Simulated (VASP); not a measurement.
H20CO9, 30 atoms in the cell. The cell holds a disordered packing, 30 atoms: a = 6.746 Å, b = 6.746 Å, c = 6.746 Å, α = 90.00°, β = 90.00°, γ = 90.00°. 

| Quantity | Value |
| --- | --- |
| Program | VASP 6.6.1 |
| Task | single point |
| Functional | PBE |
| Potentials or basis | VASP PAW PBE potentials, release 64 (O, H, C) |
| Cutoff | 520 eV |
| k mesh | 1 × 1 × 1 |
| Occupations | fermi-dirac, width 0.02 eV |
| Spin | no spin polarisation |
| Dipole correction | no |
| Further INCAR settings | ALGO = Normal; EDIFF = 1e-06; NBANDS = 60 |

Potentials or basis: VASP PAW PBE potentials, release 64 (O, H, C).

The run is started by

```console
$ cat potpaw_PBE.64/O/POTCAR potpaw_PBE.64/H/POTCAR potpaw_PBE.64/C/POTCAR > POTCAR
$ mpirun -np 1 vasp_gam > vasp.out
```

Hardware: 1 thread of Intel Xeon 8259CL, with other jobs on the host.

Question: How long does it take, and how much memory?

Answer: Wall time 78 s on 1 thread of Intel Xeon 8259CL, with other jobs on the host, peak memory 0.32 GiB. Counts: scf iterations 16, k points 1.
